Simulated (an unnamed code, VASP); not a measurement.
**InAs in VASP and in the unnamed code**

```
In As
1.0
     4.31995    0.00000    0.00000
     0.00000    6.10934    0.00000
     0.00000    0.00000   20.32000
In As
3 3
Cartesian
  1.0800 0.5466 8.3802
  3.2400 4.0935 10.1599
  1.0800 0.5466 11.9399
  3.2400 5.3159 7.7556
  1.0800 2.5095 10.1601
  3.2400 5.3158 12.5643
```

Alike in both runs: functional r2SCAN; k mesh 6 × 4 × 1; occupations fermi-dirac, width 0.02 eV; no spin polarisation.

The unnamed code relaxed the structure, and its values are those at the end. VASP's run is a single point on that final structure, the one shown.

```csv
,VASP,unnamed code
version,VASP 6.6.1,unnamed code
potentials or method,"VASP PAW PBE potentials, release 64 (In_d, As)","PAW with the unnamed code's default frozen-core files, scalar-relativistic"
plane-wave cutoff (eV),520,500
valence electrons in the cell,54,84
```

|  | VASP | unnamed code | unnamed code less VASP |
| --- | --- | --- | --- |
| gap on the k mesh at the Fermi level (eV) | 0.73 | 0.74 | +0.006 |
| rms of the force components (eV/Å) | 0.004 | 0.002 | -0.0018 |

VASP's potentials were made for PBE, not for r2SCAN. With one functional, cell and mesh, what is left measures potentials, basis and numerics. VASP's potentials hold 54 valence electrons a cell and the unnamed code's 84, so a difference there can come from the potentials and not from the codes. The unnamed code's warnings: stress scf threshold loose.

Time and hardware:

- unnamed code: 118 s of wall time on 2 threads of an Intel Xeon 6975P-C (Granite Rapids), started by `dft run input.yaml --threads 2 --pin off --max-ram 4096MiB --backend cpu --events-out ev --progress --plain --runs-dir out`.

Each run was timed once on a host shared with other jobs, which can slow it. The unnamed code's time covers its whole relaxation, of 7 steps. The unnamed code was a development build. These times show the scale of the cost.
